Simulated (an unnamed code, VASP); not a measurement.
# SnO2: VASP beside the unnamed code

The input INCAR:

```
SYSTEM = SnO2
ALGO = Normal ; DIPOL = 0.5 0.5 0.503
EDIFF = 1E-6 ; ENCUT = 520
GGA = PS ; GGA_COMPAT = .False.
IDIPOL = 3 ; ISIF = 2
ISMEAR = 1 ; LASPH = .True.
LCHARG = .False. ; LDIPOL = .True.
LREAL = .False. ; LWAVE = .False.
NBANDS = 64 ; NELM = 120
NELMDL = -8 ; PREC = Accurate
SIGMA = 0.1
```

KPOINTS

```
k-points
0
Gamma
  4 6 1
  0 0 0
```

The input POSCAR:

```
SnO2
1.0
    4.7380000000      0.0000000000      0.0000000000
    0.0000000000      3.1865000000      0.0000000000
    0.0000000000      0.0000000000     20.5620398000
Sn O
4 8
Direct
    0.0000000000      0.0000000000      0.2917998437
    0.5000000000      0.5000000000      0.4070121487
    0.0000000000      0.0000000000      0.5222244536
    0.5000000000      0.5000000000      0.6374367586
    0.3071000000      0.0000000000      0.3625632414
    0.8071000000      0.5000000000      0.3362487510
    0.6929000000      0.0000000000      0.4514610559
    0.1929000000      0.5000000000      0.4777755464
    0.3071000000      0.0000000000      0.5929878513
    0.8071000000      0.5000000000      0.5666733609
    0.6929000000      0.0000000000      0.6818856658
    0.1929000000      0.5000000000      0.7082001563
```

Input for the unnamed code:

```yaml
crystal:
  lattice:
    - [4.738, 0.0, 0.0]
    - [0.0, 3.1865, 0.0]
    - [0.0, 0.0, 20.5620398]
  atoms:
    - { symbol: Sn, position: [0.0, 0.0, 0.29179984371005835] }
    - { symbol: Sn, position: [0.5, 0.5, 0.4070121486682464] }
    - { symbol: O, position: [0.3071, 0.0, 0.36256324141537744] }
    - { symbol: O, position: [0.8071, 0.5, 0.33624875096292733] }
    - { symbol: O, position: [0.6929, 0.0, 0.45146105592111535] }
    - { symbol: O, position: [0.1929, 0.5, 0.47777554637356556] }
    - { symbol: Sn, position: [0.0, 0.0, 0.5222244536264344] }
    - { symbol: Sn, position: [0.5, 0.5, 0.6374367585846227] }
    - { symbol: O, position: [0.3071, 0.0, 0.5929878513317536] }
    - { symbol: O, position: [0.8071, 0.5, 0.5666733608793034] }
    - { symbol: O, position: [0.6929, 0.0, 0.6818856658374916] }
    - { symbol: O, position: [0.1929, 0.5, 0.7082001562899416] }
basis:
  ecutwfc: 550.0
kpoints:
  mp_grid:
    grid: [4, 6, 1]
hamiltonian:
  xc: pbesol
efield:
  axis: 3
  dipole_correction: true
scf:
  convergence:
    dr2_threshold: 1.0e-10
  occupations:
    method: methfessel_paxton
    width: 0.1
output:
  write_potential: true
  forces: true
```

Alike in both runs: task single point; functional PBEsol; k mesh 4 × 6 × 1; occupations methfessel-paxton of order 1, width 0.1 eV; no spin polarisation.

```csv
,VASP,unnamed code
version,VASP 6.6.1,unnamed code
potentials or method,"VASP PAW PBE potentials, release 64 (Sn_d, O), cutoff 520 eV","plane waves, PAW"
valence electrons in the cell,104,104
```

```tsv
	VASP	unnamed code	unnamed code less VASP
gap on the k mesh at the Fermi level (eV)	none	none	-
rms of the force components (eV/Å)	0.440	0.432	-0.0079
```

VASP's potentials were made for PBE, not for PBEsol. A gap of «none» marks a metal or a gap that the smearing closes. The functional is the same, so the differences come from potentials, cutoffs and numerics. The unnamed code's warnings: vacuum density over bound, xc potential rough in thin density.
